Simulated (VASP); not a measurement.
# Ir in VASP: single point with PBE

Aim: the single point of Ir with PBE.

Program: VASP 6.6.1. These are calculated values, not measurements. Logs are shortened: lines on timing, memory, paths and dates and some standing lists are left out, and cuts for length are marked.

### Step 1. The cell of the first run

The cell holds a sublattice, 2 atoms: a = 4.549 Å, b = 4.549 Å, c = 8.229 Å, α = 90.00°, β = 90.00°, γ = 120.00°.

### Step 2. Single point, PBE

INCAR

```
SYSTEM = Ir
PREC = Accurate
ENCUT = 400
EDIFF = 1E-6
ISMEAR = 0
SIGMA = 0.1
LREAL = .False.
LASPH = .True.
NELM = 120
ALGO = Normal
ISIF = 2
LWAVE = .False.
LCHARG = .False.
GGA = PE
NBANDS = 16
GGA_COMPAT = .False.
```

KPOINTS

```
Automatic mesh
0
Gamma
  9 9 4
  0 0 0
```

POSCAR

```
Ir
1.0
    4.5490000000      0.0000000000      0.0000000000
   -2.2745000000      3.9395495618      0.0000000000
    0.0000000000      0.0000000000      8.2290000000
Ir
2
Direct
    0.3333333333      0.6666666667      0.2500000000
    0.6666666667      0.3333333333      0.7500000000
```

Potentials or basis: VASP PAW PBE potentials, release 64 (Ir).

Command:

```console
$ cat potpaw_PBE.64/Ir/POTCAR > POTCAR
$ mpirun -np 1 vasp_std > vasp.out
```

OUTCAR:

```text
SYSTEM = Ir
   PREC = Accurate
   ENCUT = 400
   EDIFF = 1E-6
   ISMEAR = 0
   LREAL = .False.
   LASPH = .True.
   NELM = 120
   ISIF = 2
   GGA = PE

 ion  position               nearest neighbor table
   1  0.333  0.667  0.250-
   2  0.667  0.333  0.750-

  LATTYP: Found a hexagonal cell.
 ALAT       =     4.5490000000
 C/A-ratio  =     1.8089690042

  Lattice vectors:

 A1 = (   4.5490000000,   0.0000000000,   0.0000000000)
 A2 = (  -2.2745000000,   3.9395495618,   0.0000000000)
 A3 = (   0.0000000000,   0.0000000000,   8.2290000000)

Analysis of symmetry for initial positions (statically):
=====================================================================
 Subroutine PRICEL returns:
 Original cell was already a primitive cell.

 Routine SETGRP: Setting up the symmetry group for a
 hexagonal supercell.

 Subroutine GETGRP returns: Found 24 space group operations
 (whereof 12 operations were pure point group operations)
 out of a pool of 24 trial point group operations.

The static configuration has the point symmetry D_3d.
 The point group associated with its full space group is D_6h.

Analysis of symmetry for dynamics (positions and initial velocities):
=====================================================================
 Subroutine PRICEL returns:
 Original cell was already a primitive cell.

 Routine SETGRP: Setting up the symmetry group for a
 hexagonal supercell.

 Subroutine GETGRP returns: Found 24 space group operations
 (whereof 12 operations were pure point group operations)
 out of a pool of 24 trial point group operations.

The dynamic configuration has the point symmetry D_3d.
 The point group associated with its full space group is D_6h.

 Subroutine INISYM returns: Found 24 space group operations
 (whereof 12 operations are pure point group operations),
 and found     1 'primitive' translations

----------------------------------------------------------------------------------------

                                     Primitive cell

  volume of cell :     147.4720

  direct lattice vectors                    reciprocal lattice vectors
     4.549000000  0.000000000  0.000000000     0.219828534  0.126918063  0.000000000
    -2.274500000  3.939549562  0.000000000     0.000000000  0.253836126  0.000000000
     0.000000000  0.000000000  8.229000000     0.000000000  0.000000000  0.121521449

  length of vectors
     4.549000000  4.549000000  8.229000000     0.253836126  0.253836126  0.121521449

  position of ions in fractional coordinates (direct lattice)
     0.333333333  0.666666667  0.250000000
     0.666666667  0.333333333  0.750000000

  ion indices of the primitive-cell ions
   primitive index   ion index
                 1           1
                 2           2

----------------------------------------------------------------------------------------

 KPOINTS: Automatic mesh

Automatic generation of k-mesh.
 Grid dimensions read from file:
 generate k-points for:    9    9    4

 Generating k-lattice:

  Cartesian coordinates                     Fractional coordinates (reciprocal lattice)
     0.024425393  0.014102007  0.000000000     0.111111111  0.000000000  0.000000000
     0.000000000  0.028204014  0.000000000     0.000000000  0.111111111  0.000000000
     0.000000000  0.000000000  0.030380362     0.000000000  0.000000000  0.250000000

  Length of vectors
     0.028204014  0.028204014  0.030380362

  Shift w.r.t. Gamma in fractional coordinates (k-lattice)
     0.000000000  0.000000000  0.000000000

 Subroutine IBZKPT returns following result:
 ===========================================

 Found     36 irreducible k-points:

 Following reciprocal coordinates:
            Coordinates               Weight
  0.000000  0.000000  0.000000      1.000000
  0.111111 -0.000000  0.000000      6.000000
  0.222222  0.000000  0.000000      6.000000
  0.333333  0.000000  0.000000      6.000000
  0.444444  0.000000  0.000000      6.000000
  0.111111  0.111111  0.000000      6.000000
[... 16 lines left out ...]
  0.333333  0.222222  0.250000     24.000000
  0.333333  0.333333  0.250000      4.000000
 [... further k-points ...]
   k-points           NKPTS =     36   k-points in BZ     NKDIM =     36   number of bands    NBANDS=     16
   number of dos      NEDOS =    301   number of ions     NIONS =      2
   total plane-waves  NPLWV =  48600
   dimension x,y,z NGX =    30 NGY =   30 NGZ =   54
   dimension x,y,z NGXF=    60 NGYF=   60 NGZF=  108
   ions per type =               2
   NGX,Y,Z   is equivalent  to a cutoff of  10.96, 10.96, 10.91 a.u.
   NGXF,Y,Z  is equivalent  to a cutoff of  21.93, 21.93, 21.82 a.u.
 SYSTEM =  Ir
   PREC   = accura    normal or accurate (medium, high low for compatibility)
   ISTART =      0    job   : 0-new  1-cont  2-samecut
   ICHARG =      2    charge: 1-file 2-atom 10-const
   ISPIN  =      1    spin polarized calculation?
   LNONCOLLINEAR =      F non collinear calculations
   LSORBIT =      F    spin-orbit coupling
   LASPH  =      T    aspherical Exc in radial PAW
   ENCUT  =  400.0 eV  29.40 Ry    5.42 a.u.   7.42  7.42 13.42*2*pi/ulx,y,z
   NELM   =    120;   NELMIN=  2; NELMDL= -5     # of ELM steps
   EDIFF  = 0.1E-05   stopping-criterion for ELM
   LREAL  =      F    real-space projection
   EDIFFG = 0.1E-04   stopping-criterion for IOM
   NSW    =      0    number of steps for IOM
   IBRION =     -1    ionic relax: 0-MD 1-quasi-New 2-CG
   NFREE  =      0    steps in history (QN), initial steepest desc. (CG)
   ISIF   =      2    stress and relaxation
   ISYM   =      2    0-nonsym 1-usesym 2-fastsym
   POTIM  = 0.5000    time-step for ionic-motion
   TEBEG  =    0.0;   TEEND  =   0.0 temperature during run
   PSTRESS=    0.0 pullay stress
   NELECT =      18.0000    total number of electrons
   NUPDOWN=      -1.0000    fix difference up-down
   EMIN   =  10.00;   EMAX   =-10.00  energy-range for DOS
   EFERMI =   0.00;   METHOD = LEGACY
   ISMEAR =     0;   SIGMA  =   0.10  broadening in eV -4-tet -1-fermi 0-gaus
   EFERMI_NEDOS =   21; number of points for ismear=-14 and -15
   IALGO  =     38    algorithm
   IMIX   =      4    mixing-type and parameters
     AMIX     =   0.40;   BMIX     =  1.00
     AMIX_MAG =   1.60;   BMIX_MAG =  1.00
  volume/ion in A,a.u.               =      73.74       497.60
  Fermi-wavevector in a.u.,A,eV,Ry     =   0.812074  1.534598  8.972563  0.659465
  Thomas-Fermi vector in A             =   1.921550
   LORBIT       =      0    0 simple, 1 ext, 2 COOP (PROOUT), +10 PAW based schemes
   GGA     = PE    functional components
   LHFCALC =     F    Hartree Fock is set to
   AEXX    =    0.0000 exact exchange contribution
   IVDW    =     0    specifies the selected vdW correction
   LEPSILON=     F    determine dielectric tensor
   LRPA    =     F    only Hartree local field effects (RPA)
 non-spin polarized calculation
 Gauss-broadening in eV      SIGMA  =   0.10
  energy-cutoff  :      400.00
  volume of cell :      147.47
 maximum number of plane-waves:      2703
 NGX is ok and might be reduce to    30
   NGX = 15   NGY = 15   NGZ = 27

 number of electron      17.9999994 magnetization

 Free energy of the ion-electron system (eV)
  ---------------------------------------------------
  ext. energy  EPLUGINS =         0.00000000
  ---------------------------------------------------
  free energy    TOTEN  =        -2.45728604 eV

  energy without entropy =       -2.25705248  energy(sigma->0) =       -2.35716926

 E-fermi :  -2.7056     XC(G=0):  -6.0056

 val. band max:       -2.7061854699   @ k =   0.0000   0.0000   0.2500
 cond. band min:      -2.7046931363   @ k =   0.4444   0.1111   0.5000
 fundamental gap:      0.0014923336
 Fermi energy:        -2.7056224250

 k-point     1 :       0.0000    0.0000    0.0000
  band No.  band energies     occupation
      1      -4.3683      2.00000
      2      -3.5609      2.00000
      3      -2.9791      1.99989
      4      -2.9334      1.99872
      5      -2.9334      1.99872
      6      -2.9170      1.99720
[... 8 lines left out ...]
     15       5.7282      0.00000
     16       5.7282      0.00000

 k-point     2 :       0.1111   -0.0000    0.0000
  band No.  band energies     occupation
      1      -4.2512      2.00000
      2      -3.4631      2.00000
      3      -2.9749      1.99986
      4      -2.9348      1.99881
      5      -2.9243      1.99801
      6      -2.9027      1.99469
[... 8 lines left out ...]
     15       5.1574      0.00000
     16       5.3436      0.00000

 k-point     3 :       0.2222    0.0000    0.0000
  band No.  band energies     occupation
      1      -3.9218      2.00000
      2      -3.2427      2.00000
      3      -2.9738      1.99985
      4      -2.9411      1.99913
      5      -2.8775      1.98494
      6      -2.8723      1.98158
[... 8 lines left out ...]
     15       3.8189      0.00000
     16       4.6956      0.00000

 k-point     4 :       0.3333    0.0000    0.0000
  band No.  band energies     occupation
      1      -3.5034      2.00000
      2      -3.1651      2.00000
      3      -2.9611      1.99970
      4      -2.9480      1.99939
      5      -2.8460      1.95294
      6      -2.8443      1.95022
[... 8 lines left out ...]
     15       2.3623      0.00000
     16       4.1522      0.00000

 k-point     5 :       0.4444    0.0000    0.0000
  band No.  band energies     occupation
      1      -3.3021      2.00000
      2      -3.1816      2.00000
      3      -3.0120      1.99999
      4      -2.8843      1.98851
      5      -2.8727      1.98189
      6      -2.8616      1.97262
[... 8 lines left out ...]
     15       1.9875      0.00000
     16       3.6141      0.00000

 k-point     6 :       0.1111    0.1111    0.0000
  band No.  band energies     occupation
      1      -4.0261      2.00000
      2      -3.2933      2.00000
      3      -2.9832      1.99991
      4      -2.9465      1.99934
      5      -2.9164      1.99712
      6      -2.8401      1.94274
[... 8 lines left out ...]
     15       3.9042      0.00000
     16       5.0625      0.00000

 k-point     7 :       0.2222    0.1111    0.0000
  band No.  band energies     occupation
      1      -3.6291      2.00000
      2      -3.1148      2.00000
      3      -2.9631      1.99973
      4      -2.9485      1.99941
      5      -2.9224      1.99782
      6      -2.8662      1.97684
[... 8 lines left out ...]
     15       2.7853      0.00000
     16       4.0741      0.00000

 k-point     8 :       0.3333    0.1111    0.0000
  band No.  band energies     occupation
      1      -3.2915      2.00000
      2      -3.1202      2.00000
      3      -2.9885      1.99994
      4      -2.9097      1.99610
      5      -2.8810      1.98686
      6      -2.8450      1.95131
[... 8 lines left out ...]
     15       1.7659      0.00000
     16       3.3993      0.00000

 k-point     9 :       0.4444    0.1111    0.0000
  band No.  band energies     occupation
      1      -3.2210      2.00000
      2      -3.1345      2.00000
      3      -3.0128      1.99999
      4      -2.8749      1.98331
      5      -2.8724      1.98163
      6      -2.8652      1.97596
[... 8 lines left out ...]
     15       2.2672      0.00000
     16       3.1836      0.00000
[... 172 lines left out ...]
 k-point    19 :       0.2222    0.1111    0.2500
  band No.  band energies     occupation
      1      -3.5349      2.00000
      2      -3.1371      2.00000
      3      -2.9868      1.99993
      4      -2.9454      1.99930
      5      -2.9412      1.99914
      6      -2.8823      1.98755
[... 8 lines left out ...]
     15       2.6255      0.00000
     16       3.9219      0.00000

 k-point    20 :       0.3333    0.1111    0.2500
  band No.  band energies     occupation
      1      -3.2649      2.00000
      2      -3.1252      2.00000
      3      -2.9904      1.99994
      4      -2.9801      1.99990
      5      -2.8606      1.97159
      6      -2.8116      1.86599
[... 8 lines left out ...]
     15       2.3917      0.00000
     16       3.4730      0.00000

 k-point    21 :       0.4444    0.1111    0.2500
  band No.  band energies     occupation
      1      -3.2219      2.00000
      2      -3.1374      2.00000
      3      -3.0078      1.99998
      4      -2.9727      1.99984
      5      -2.8736      1.98250
      6      -2.7902      1.76815
[... 8 lines left out ...]
     15       2.6947      0.00000
     16       3.4576      0.00000

 k-point    22 :       0.2222    0.2222    0.2500
  band No.  band energies     occupation
      1      -3.2036      2.00000
      2      -3.0125      1.99999
      3      -2.9861      1.99993
      4      -2.9549      1.99958
      5      -2.9133      1.99668
      6      -2.9011      1.99431
[... 8 lines left out ...]
     15       2.4870      0.00000
     16       2.9493      0.00000

 k-point    23 :       0.3333    0.2222    0.2500
  band No.  band energies     occupation
      1      -3.0916      2.00000
      2      -3.0031      1.99997
      3      -2.9873      1.99993
      4      -2.9485      1.99941
      5      -2.9108      1.99628
      6      -2.8125      1.86946
[... 8 lines left out ...]
     15       2.1790      0.00000
     16       2.8646      0.00000

 k-point    24 :       0.3333    0.3333    0.2500
  band No.  band energies     occupation
      1      -2.9976      1.99996
      2      -2.9976      1.99996
      3      -2.9678      1.99979
      4      -2.8867      1.98955
      5      -2.8714      1.98098
      6      -2.8714      1.98098
[... 8 lines left out ...]
     15       1.4852      0.00000
     16       2.1843      0.00000

 [... further k-points ...]
[... 5 lines left out ...]
  --------------------------------------------------------------------------------------
  -------------------------------------------------------------------------------------
  Total       -4.8877153     -4.8877153     -3.2995174      0.0000000     -0.0000000     -0.0000000
  in kB      -53.1015159    -53.1015159    -35.8468862      0.0000000     -0.0000000     -0.0000000
  external PRESSURE =     -47.3499726 kB  Pullay stress =       0.0000000 kB

 VOLUME and BASIS-vectors are now :
 -----------------------------------------------------------------------------
  energy-cutoff  :      400.00
  volume of cell :      147.47
      direct lattice vectors                 reciprocal lattice vectors
     4.549000000  0.000000000  0.000000000     0.219828534  0.126918063  0.000000000
    -2.274500000  3.939549562  0.000000000     0.000000000  0.253836126  0.000000000
     0.000000000  0.000000000  8.229000000     0.000000000  0.000000000  0.121521449

 POSITION                                       TOTAL-FORCE (eV/Angst)
 -----------------------------------------------------------------------------------
     -0.00000      2.62637      2.05725         0.000000     -0.000000      0.000000
      2.27450      1.31318      6.17175        -0.000000      0.000000      0.000000
 -----------------------------------------------------------------------------------
    total drift:                                0.000000     -0.000000      0.000000

  FREE ENERGIE OF THE ION-ELECTRON SYSTEM (eV)
  ---------------------------------------------------
  free  energy   TOTEN  =        -2.4572860449 eV

  energy  without entropy=       -2.2570524768  energy(sigma->0) =       -2.35716926
```

Wall time 28 s (1 thread of Intel Xeon 6975P-C (Granite Rapids), shared host); peak memory 0.22 GiB.

Results:

```
Free energy            : -2.4573 eV
Pressure               : -4.7 GPa
Band gap on the k mesh : zero (band 9 reaches -2.66 eV, above the bottom of band 10 at -2.79 eV)
```

Stress tensor (GPa, compression positive):
```
-5.31  0.00  0.00
 0.00 -5.31  0.00
 0.00  0.00 -3.58
```

Caveat: spin-orbit coupling is left out, which moves the levels of the heavy elements.
